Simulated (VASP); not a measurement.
# Te5Mo (P4/mmm) in VASP: further runs, part 2 of 2

VASP 6.6.1. The steps go on from the part before.

## (5) Relaxation of cell and atoms, PBE

This run uses another cell than the first one, of 34.04 Å³/atom.

INCAR reads:

```
PREC     = Accurate       # precision mode
ENCUT    = 600            # plane-wave cutoff, eV
EDIFF    = 1E-6           # SCF threshold, eV
ISMEAR   = 0              # smearing method
SIGMA    = 0.1            # smearing width, eV
LREAL    = False          # projectors in reciprocal space
LASPH    = True           # aspherical terms in the spheres
NELM     = 80             # most SCF steps
ALGO     = Normal         # electronic algorithm
ISIF     = 3              # what is computed and relaxed
LWAVE    = False          # write WAVECAR
LCHARG   = False          # write CHGCAR
GGA      = PE             # functional
IBRION   = 2              # ionic algorithm
NSW      = 90             # ionic steps
EDIFFG   = -0.04          # ionic threshold
```

KPOINTS reads:

```
Automatic mesh
0
Gamma
  2 2 6
```

POSCAR reads:

```
Te5Mo
1.0
    7.6013864721      0.0000000000      0.0000000000
    0.0000000000      7.6013864721      0.0000000000
    0.0000000000      0.0000000000      3.5346723146
Te Mo
5 1
Direct
    0.2880312259      0.0000000000      0.5000000000
    0.7119687741      0.0000000000      0.5000000000
    0.0000000000      0.2880312259      0.5000000000
    0.0000000000      0.7119687741      0.5000000000
    0.5000000000      0.5000000000      0.5000000000
    0.0000000000      0.0000000000      0.0000000000
```

On the command line:

```sh
$ cat potpaw_PBE.64/Te/POTCAR potpaw_PBE.64/Mo_sv/POTCAR > POTCAR
$ mpirun -np 1 vasp_std > vasp.out
```

It took 11 min on 1 thread of Oxide Virtual Turin-like, shared host; peak memory 0.36 GiB.

The run converged. Its results:

```yaml
Free_energy: -24.7116 eV
Relaxed_volume: 32.81 Å³/atom
Relaxed_cell: a = 7.543 Å, b = 7.543 Å, c = 3.460 Å, α = 90.00°, β = 90.00°, γ = 90.00°
Space_group_after_relaxing_to_0.1_Å: P4/mmm (No. 123)
Energy_gained_by_relaxing: 4.9 meV/atom
Ionic_steps: 8
Pressure_after_relaxing: 0.0 GPa
Largest_force_after_relaxing: 0.010 eV/Å
Band_gap_on_the_k_mesh: zero (bands 22 and 23 overlap by 1.04 eV)
```

Forces on the atoms (eV/Å):
```
Te  -0.010  0.000  0.000
Te   0.010  0.000  0.000
Te   0.000 -0.010  0.000
Te   0.000  0.010  0.000
Te   0.000  0.000  0.000
Mo   0.000  0.000  0.000
```

Stress tensor (GPa, compression positive):
```
 0.09  0.00  0.00
 0.00  0.09  0.00
 0.00  0.00 -0.15
```

The path:
```tsv
step	energy change (eV)	largest force (eV/Å)	pressure (GPa)	volume (Å³)
1	0.0000	0.1765	-0.46	204.24
2	-0.0106	0.1958	0.04	201.37
3	-0.0130	0.2228	0.37	199.49
4	-0.0203	0.1344	0.07	199.29
5	-0.0260	0.0300	-0.42	198.93
6	-0.0279	0.1058	-0.23	197.18
7	-0.0280	0.0890	-0.24	197.50
8	-0.0295	0.0098	0.01	196.83
```

Final structure:
```cif
data_structure
_symmetry_space_group_name_H-M 'P 1'
_symmetry_Int_Tables_number 1
_cell_length_a 7.5429
_cell_length_b 7.5429
_cell_length_c 3.4596
_cell_angle_alpha 90.000
_cell_angle_beta 90.000
_cell_angle_gamma 90.000
_cell_volume 196.83
loop_
_atom_site_label
_atom_site_type_symbol
_atom_site_fract_x
_atom_site_fract_y
_atom_site_fract_z
_atom_site_occupancy
Te1 Te 0.29458 0.00000 0.50000 1
Te2 Te 0.70542 0.00000 0.50000 1
Te3 Te 0.00000 0.29458 0.50000 1
Te4 Te 0.00000 0.70542 0.50000 1
Te5 Te 0.50000 0.50000 0.50000 1
Mo1 Mo 0.00000 0.00000 0.00000 1
```

Levels at points of the mesh, in eV from the Fermi level:
```tsv
k point	band 18	band 19	band 20	band 21	band 22	band 23	band 24	band 25	band 26
(0.00, 0.00, 0.00)	-1.43	-1.43	-0.35	0.52	0.63	0.63	1.03	1.12	1.90
(0.50, 0.00, 0.00)	-1.73	-1.58	-0.90	-0.14	0.22	0.38	0.81	1.61	1.83
(0.50, 0.50, 0.00)	-1.14	-0.88	-0.76	-0.20	-0.20	0.12	0.19	1.87	2.00
(0.00, 0.00, 0.50)	-2.86	-1.84	-1.84	-1.07	-1.07	0.47	0.68	0.68	0.72
(0.50, 0.00, 0.50)	-2.75	-1.09	-1.09	-0.43	-0.26	-0.26	0.60	1.09	1.15
(0.50, 0.50, 0.50)	-2.12	-1.07	-1.00	-1.00	0.21	0.41	0.41	0.94	1.72
```

Caveat: the k points lie up to 0.42 Å⁻¹ apart in the final cell, too coarse for converged energies and pressures of a metal; spin-orbit coupling is left out, which moves the levels of the heavy elements.

## (6) Single point, PBE, collinear spin

This run uses another cell than the first one, of 32.78 Å³/atom.

INCAR reads:

```
SYSTEM = Te5Mo
PREC = Accurate ; ENCUT = 520
EDIFF = 1E-7 ; ISMEAR = 0
SIGMA = 0.1 ; LREAL = .False.
LASPH = .True. ; NELM = 150
ALGO = Fast ; ISIF = 2
LWAVE = .False. ; LCHARG = .False.
ISPIN = 2 ; MAGMOM = 0 0 0 0 0 1
LORBIT = 11 ; LMAXMIX = 4
GGA = PE ; NBANDS = 35
```

KPOINTS reads:

```
Automatic mesh
0
Gamma
  2 2 6
  0 0 0
```

POSCAR reads:

```
Te5Mo
1.0
    7.5648284377      0.0000000000      0.0000000000
    0.0000000000      7.5648284377      0.0000000000
    0.0000000000      0.0000000000      3.4371205273
Te Mo
5 1
Direct
    0.2944079213      0.0000000000      0.5000000000
    0.7055920787      0.0000000000      0.5000000000
    0.0000000000      0.2944079213      0.5000000000
    0.0000000000      0.7055920787      0.5000000000
    0.5000000000      0.5000000000      0.5000000000
    0.0000000000      0.0000000000      0.0000000000
```

Potentials or basis: VASP PAW PBE potentials, release 64 (Te, Mo_sv).

On the command line:

```sh
$ cat potpaw_PBE.64/Te/POTCAR potpaw_PBE.64/Mo_sv/POTCAR > POTCAR
$ mpirun -np 1 vasp_std > vasp.out
```

OUTCAR:

```text
SYSTEM = Te5Mo
   PREC = Accurate
   ENCUT = 520
   EDIFF = 1E-7
   ISMEAR = 0
   LREAL = .False.
   LASPH = .True.
   NELM = 150
   ISIF = 2
   ISPIN = 2
   LORBIT = 11
   GGA = PE

 ion  position               nearest neighbor table
   1  0.294  0.000  0.500-   6 2.81   6 2.81   2 3.11   3 3.15   4 3.15
   2  0.706  0.000  0.500-   6 2.81   6 2.81   1 3.11   3 3.15   4 3.15
   3  0.000  0.294  0.500-   6 2.81   6 2.81   4 3.11   2 3.15   1 3.15
   4  0.000  0.706  0.500-   6 2.81   6 2.81   3 3.11   2 3.15   1 3.15
   5  0.500  0.500  0.500-
   6  0.000  0.000  0.000-   1 2.81   2 2.81   3 2.81   4 2.81   1 2.81   2 2.81   3 2.81   4 2.81

  LATTYP: Found a simple tetragonal cell.
 ALAT       =     7.5648284377
 C/A-ratio  =     0.4543553837

  Lattice vectors:

 A1 = (   7.5648284377,   0.0000000000,   0.0000000000)
 A2 = (   0.0000000000,   7.5648284377,   0.0000000000)
 A3 = (   0.0000000000,   0.0000000000,   3.4371205273)

Analysis of symmetry for initial positions (statically):
=====================================================================
 Subroutine PRICEL returns:
 Original cell was already a primitive cell.

 Routine SETGRP: Setting up the symmetry group for a
 simple tetragonal supercell.

 Subroutine GETGRP returns: Found 16 space group operations
 (whereof 16 operations were pure point group operations)
 out of a pool of 16 trial point group operations.

The static configuration has the point symmetry D_4h.

Analysis of symmetry for dynamics (positions and initial velocities):
=====================================================================
 Subroutine PRICEL returns:
 Original cell was already a primitive cell.

 Routine SETGRP: Setting up the symmetry group for a
 simple tetragonal supercell.

 Subroutine GETGRP returns: Found 16 space group operations
 (whereof 16 operations were pure point group operations)
 out of a pool of 16 trial point group operations.

The dynamic configuration has the point symmetry D_4h.

Analysis of structural, dynamic, and magnetic symmetry:
=====================================================================
 Subroutine PRICEL returns:
 Original cell was already a primitive cell.

 Routine SETGRP: Setting up the symmetry group for a
 simple tetragonal supercell.

 Subroutine GETGRP returns: Found 16 space group operations
 (whereof 16 operations were pure point group operations)
 out of a pool of 16 trial point group operations.

The overall configuration has the point symmetry D_4h.

 Subroutine INISYM returns: Found 16 space group operations
 (whereof 16 operations are pure point group operations),
 and found     1 'primitive' translations

----------------------------------------------------------------------------------------

                                     Primitive cell

  volume of cell :     196.6948

  direct lattice vectors                    reciprocal lattice vectors
     7.564828438  0.000000000  0.000000000     0.132190704  0.000000000  0.000000000
     0.000000000  7.564828438  0.000000000     0.000000000  0.132190704  0.000000000
     0.000000000  0.000000000  3.437120527     0.000000000  0.000000000  0.290941209

[... 81 lines left out ...]
   NSW    =      0    number of steps for IOM
   IBRION =     -1    ionic relax: 0-MD 1-quasi-New 2-CG
   NFREE  =      0    steps in history (QN), initial steepest desc. (CG)
   ISIF   =      2    stress and relaxation
   ISYM   =      2    0-nonsym 1-usesym 2-fastsym
   POTIM  = 0.5000    time-step for ionic-motion
   TEBEG  =    0.0;   TEEND  =   0.0 temperature during run
   PSTRESS=    0.0 pullay stress
   NELECT =      44.0000    total number of electrons
   NUPDOWN=      -1.0000    fix difference up-down
   EMIN   =  10.00;   EMAX   =-10.00  energy-range for DOS
   EFERMI =   0.00;   METHOD = LEGACY
   ISMEAR =     0;   SIGMA  =   0.10  broadening in eV -4-tet -1-fermi 0-gaus
   EFERMI_NEDOS =   21; number of points for ismear=-14 and -15
   IALGO  =     68    algorithm
   IMIX   =      4    mixing-type and parameters
     AMIX     =   0.40;   BMIX     =  1.00
     AMIX_MAG =   1.60;   BMIX_MAG =  1.00
  volume/ion in A,a.u.               =      32.78       221.23
  Fermi-wavevector in a.u.,A,eV,Ry     =   0.993790  1.877991 13.437374  0.987619
  Thomas-Fermi vector in A             =   2.125697
   LORBIT       =     11    0 simple, 1 ext, 2 COOP (PROOUT), +10 PAW based schemes
   GGA     = PE    functional components
   LHFCALC =     F    Hartree Fock is set to
   AEXX    =    0.0000 exact exchange contribution
   IVDW    =     0    specifies the selected vdW correction
   LEPSILON=     F    determine dielectric tensor
   LRPA    =     F    only Hartree local field effects (RPA)
 spin polarized calculation
 RMM-DIIS sequential band-by-band and
 Gauss-broadening in eV      SIGMA  =   0.10
  energy-cutoff  :      520.00
  volume of cell :      196.69
 maximum number of plane-waves:      5320
   NGX = 29   NGY = 29   NGZ = 13

 number of electron      43.9999999 magnetization       0.0068879

 Free energy of the ion-electron system (eV)
  ---------------------------------------------------
  ext. energy  EPLUGINS =         0.00000000
  ---------------------------------------------------
  free energy    TOTEN  =       -24.71239519 eV

  energy without entropy =      -24.68194477  energy(sigma->0) =      -24.69716998

 E-fermi :   5.7488     XC(G=0):  -9.1071

 val. band max:        5.7444925390   @ k =   0.5000   0.5000   0.1667
 cond. band min:       5.8134370020   @ k =   0.0000   0.0000   0.3333
 fundamental gap:      0.0689444630
 Fermi energy:         5.7488128869

 spin component 1

 k-point     1 :       0.0000    0.0000    0.0000
  band No.  band energies     occupation
      1     -55.4406      1.00000
      2     -29.6304      1.00000
      3     -29.5196      1.00000
      4     -29.5196      1.00000
      5      -7.7630      1.00000
      6      -5.9046      1.00000
[... 433 lines left out ...]
     33      10.3596      0.00000
     34      10.7538      0.00000
 Fermi energy:         5.7488128869

 spin component 2

 k-point     1 :       0.0000    0.0000    0.0000
  band No.  band energies     occupation
      1     -55.4374      1.00000
      2     -29.6280      1.00000
      3     -29.5156      1.00000
      4     -29.5156      1.00000
      5      -7.7629      1.00000
      6      -5.9046      1.00000
[... 433 lines left out ...]
     33      10.3609      0.00000
     34      10.7540      0.00000
 [bands above 34 left out]

------------------------ aborting loop because EDIFF is reached ----------------------------------------

  FORCE on cell =-STRESS in cart. coord.  units (eV):
  Direction    XX          YY          ZZ          XY          YZ          ZX
  --------------------------------------------------------------------------------------
  -------------------------------------------------------------------------------------
  Total        0.1785853      0.1785853     -0.1146998      0.0000000      0.0000000      0.0000000
  in kB        1.4546659      1.4546659     -0.9342869      0.0000000      0.0000000      0.0000000
  external PRESSURE =       0.6583483 kB  Pullay stress =       0.0000000 kB

 VOLUME and BASIS-vectors are now :
 -----------------------------------------------------------------------------
  energy-cutoff  :      520.00
  volume of cell :      196.69
      direct lattice vectors                 reciprocal lattice vectors
     7.564828438  0.000000000  0.000000000     0.132190704  0.000000000  0.000000000
     0.000000000  7.564828438  0.000000000     0.000000000  0.132190704  0.000000000
     0.000000000  0.000000000  3.437120527     0.000000000  0.000000000  0.290941209

 POSITION                                       TOTAL-FORCE (eV/Angst)
 -----------------------------------------------------------------------------------
      2.22715      0.00000      1.71856         0.016945      0.000000      0.000000
      5.33768      0.00000      1.71856        -0.016945      0.000000     -0.000000
      0.00000      2.22715      1.71856        -0.000000      0.016945      0.000000
      0.00000      5.33768      1.71856        -0.000000     -0.016945      0.000000
      3.78241      3.78241      1.71856        -0.000000      0.000000     -0.000000
      0.00000      0.00000      0.00000        -0.000000      0.000000     -0.000000
 -----------------------------------------------------------------------------------
    total drift:                                0.000000      0.000000     -0.000000

  FREE ENERGIE OF THE ION-ELECTRON SYSTEM (eV)
  ---------------------------------------------------
  free  energy   TOTEN  =       -24.7123951945 eV

  energy  without entropy=      -24.6819447706  energy(sigma->0) =      -24.69716998

 total charge

# of ion       s       p       d       tot
------------------------------------------
    1        1.429   1.834   0.057   3.320
    2        1.429   1.834   0.057   3.320
    3        1.429   1.834   0.057   3.320
    4        1.429   1.834   0.057   3.320
    5        1.415   1.767   0.010   3.192
    6        2.251   6.122   4.018  12.390
--------------------------------------------------
tot          9.382  15.224   4.255  28.861

 magnetization (x)

# of ion       s       p       d       tot
------------------------------------------
    1       -0.000  -0.000   0.000  -0.000
    2       -0.000  -0.000   0.000  -0.000
    3       -0.000  -0.000   0.000  -0.000
    4       -0.000  -0.000   0.000  -0.000
    5        0.000   0.000   0.000   0.000
    6        0.000   0.000   0.005   0.005
--------------------------------------------------
tot          0.000   0.000   0.005   0.005
```

Run time: 4.6 min. Hardware: 1 thread of Oxide Virtual Turin-like, shared host; peak memory 0.37 GiB.

Results:

| Quantity | Value |
| --- | --- |
| Free energy | -24.7124 eV |
| Pressure | 0.1 GPa |
| Largest force | 0.017 eV/Å |
| Band gap on the k mesh | zero (filled and empty bands overlap) |
| Net moment | 0.01 μB per cell |
| Valence electrons inside the program's atomic spheres | Te 3.32, 3.19 (each value once); Mo 12.39 |

Forces on the atoms (eV/Å):
```
Te   0.017  0.000  0.000
Te  -0.017  0.000  0.000
Te   0.000  0.017  0.000
Te   0.000 -0.017  0.000
Te   0.000  0.000  0.000
Mo   0.000  0.000  0.000
```

Stress tensor (GPa, compression positive):
```
 0.15  0.00  0.00
 0.00  0.15  0.00
 0.00  0.00 -0.09
```

Levels at points of the mesh, in eV from the Fermi level:
Spin up:
```tsv
k point	band 20	band 21	band 22	band 23	band 24	band 25
(0.00, 0.00, 0.00)	-0.26	0.51	0.55	0.55	0.96	1.20
(0.50, 0.00, 0.00)	-0.96	-0.05	0.15	0.33	0.79	1.68
(0.50, 0.50, 0.00)	-0.82	-0.26	-0.26	0.10	0.27	1.93
(0.00, 0.00, 0.50)	-1.83	-1.09	-1.08	0.44	0.66	0.66
(0.50, 0.00, 0.50)	-1.09	-0.42	-0.27	-0.26	0.58	1.11
(0.50, 0.50, 0.50)	-0.99	-0.99	0.22	0.39	0.39	0.99
```
Spin down:
```
           k point  band 19  band 20  band 21  band 22  band 23  band 24  band 25  band 26
(0.00, 0.00, 0.00)    -1.48    -0.26     0.52     0.55     0.55     0.96     1.20     1.97
(0.50, 0.00, 0.00)    -1.62    -0.95    -0.05     0.15     0.33     0.80     1.68     1.90
(0.50, 0.50, 0.00)    -0.92    -0.82    -0.26    -0.26     0.11     0.27     1.94     2.06
(0.00, 0.00, 0.50)    -1.83    -1.83    -1.08    -1.08     0.44     0.66     0.66     0.74
(0.50, 0.00, 0.50)    -1.10    -1.09    -0.42    -0.27    -0.26     0.58     1.11     1.12
(0.50, 0.50, 0.50)    -1.08    -0.99    -0.99     0.22     0.39     0.39     1.00     1.67
```

Caveat: the k points lie up to 0.42 Å⁻¹ apart, too coarse for converged energies and pressures of a metal; spin-orbit coupling is left out, which moves the levels of the heavy elements.

## (7) Single point, PBE

This run uses another cell than the first one, of 35.74 Å³/atom.

INCAR reads:

```
PREC = Accurate ; ENCUT = 520
EDIFF = 1E-6 ; ISMEAR = 0
SIGMA = 0.1 ; LREAL = False
LASPH = True ; NELM = 80
ALGO = Fast ; ISIF = 2
LWAVE = False ; LCHARG = False
GGA = PE ; NBANDS = 31
```

KPOINTS reads:

```
regular mesh
0
Gamma
  6 6 12
```

POSCAR reads:

```
Te5Mo
1.0
    8.2617585714      0.0000000000      0.0000000000
    0.0000000000      8.2617585714      0.0000000000
    0.0000000000      0.0000000000      3.1420349002
Te Mo
5 1
Direct
    0.2830448737      0.0000000000      0.5000000000
    0.7169551263      0.0000000000      0.5000000000
    0.0000000000      0.2830448737      0.5000000000
    0.0000000000      0.7169551263      0.5000000000
    0.5000000000      0.5000000000      0.5000000000
    0.0000000000      0.0000000000      0.0000000000
```

On the command line:

```sh
$ cat potpaw_PBE.64/Te/POTCAR potpaw_PBE.64/Mo_sv/POTCAR > POTCAR
$ mpirun -np 1 vasp_std > vasp.out
```

Run time: 13 min. Hardware: 1 thread of Oxide Virtual Turin-like, shared host; peak memory 0.53 GiB.

The run converged. Its results:

- Free energy: -24.7527 eV
- Pressure: 0.0 GPa
- Largest force: 0.006 eV/Å
- Band gap on the k mesh: zero (bands 22 and 23 overlap by 0.96 eV)

Forces on the atoms (eV/Å):
```
Te   0.006  0.000  0.000
Te  -0.006  0.000  0.000
Te   0.000  0.006  0.000
Te   0.000 -0.006  0.000
Te   0.000  0.000  0.000
Mo   0.000  0.000  0.000
```

Levels at points of the mesh, in eV from the Fermi level:
| k point | band 18 | band 19 | band 20 | band 21 | band 22 | band 23 | band 24 | band 25 | band 26 | band 27 |
| --- | --- | --- | --- | --- | --- | --- | --- | --- | --- | --- |
| (0.00, 0.00, 0.00) | -0.75 | -0.75 | -0.39 | -0.39 | 0.10 | 0.46 | 2.00 | 2.31 | 3.19 | 3.98 |
| (0.50, 0.00, 0.00) | -1.54 | -0.77 | -0.75 | -0.67 | -0.21 | 0.58 | 2.10 | 2.92 | 3.37 | 3.91 |
| (0.50, 0.50, 0.00) | -0.86 | -0.86 | -0.80 | -0.77 | -0.77 | 0.14 | 2.22 | 3.52 | 3.97 | 4.01 |
| (0.00, 0.00, 0.50) | -2.21 | -0.96 | -0.76 | -0.76 | -0.37 | 0.38 | 0.71 | 0.71 | 1.04 | 1.71 |
| (0.50, 0.00, 0.50) | -2.40 | -0.97 | -0.36 | 0.03 | 0.20 | 0.25 | 0.54 | 0.89 | 1.42 | 1.45 |
| (0.50, 0.50, 0.50) | -2.01 | -0.97 | -0.27 | -0.27 | 0.53 | 0.53 | 0.95 | 0.98 | 1.58 | 1.94 |

Caveat: spin-orbit coupling is left out, which moves the levels of the heavy elements.

## (8) Overview

| task | spin | cell | k mesh | cutoff (eV) | second try | gap on the mesh (eV) | pressure (GPa) | relaxed volume (Å³/atom) | largest force (eV/Å) |
| --- | --- | --- | --- | --- | --- | --- | --- | --- | --- |
| relaxation of cell and atoms | off | relaxed from a = 4.970, b = 4.970, c = 5.597 Å, 6 atoms, atomic positions A | 4 × 4 × 4 | 500 | crashed | none | 0.0 | 33.22 | 0.01 |
| single point | off | a = 7.565, b = 7.565, c = 3.437 Å, 6 atoms, atomic positions B | 2 × 2 × 6 | 520 | - | none | 0.1 | - | 0.02 |
| single point | off | a = 7.601, b = 7.601, c = 3.535 Å, 6 atoms, atomic positions C | 4 × 4 × 4 | 520 | - | none | 0.0 | - | 0.01 |
| relaxation of cell and atoms | off | relaxed from a = 7.601, b = 7.601, c = 3.535 Å, 6 atoms, atomic positions C | 2 × 2 × 6 | 600 | - | none | 0.0 | 32.81 | 0.01 |
| single point | collinear | a = 7.565, b = 7.565, c = 3.437 Å, 6 atoms, atomic positions B | 2 × 2 × 6 | 520 | - | none | 0.1 | - | 0.02 |
| single point | off | a = 8.262, b = 8.262, c = 3.142 Å, 6 atoms, atomic positions D | 6 × 6 × 12 | 520 | - | none | 0.0 | - | 0.01 |

Alike in all rows: level PBE; potentials or basis VASP PAW PBE potentials, release 64 (Te, Mo_sv); smearing gaussian 0.1 eV.

Caveats: some runs use coarse meshes; spin-orbit coupling is left out, which moves the levels of the heavy elements; the volume moved by over 15 % at a fixed basis, so the end points are rough (at least some runs).

Absolute energies hang on the potentials; compare differences alone.

The gap in the log of VASP goes by the Fermi energy; the results here count the filled bands.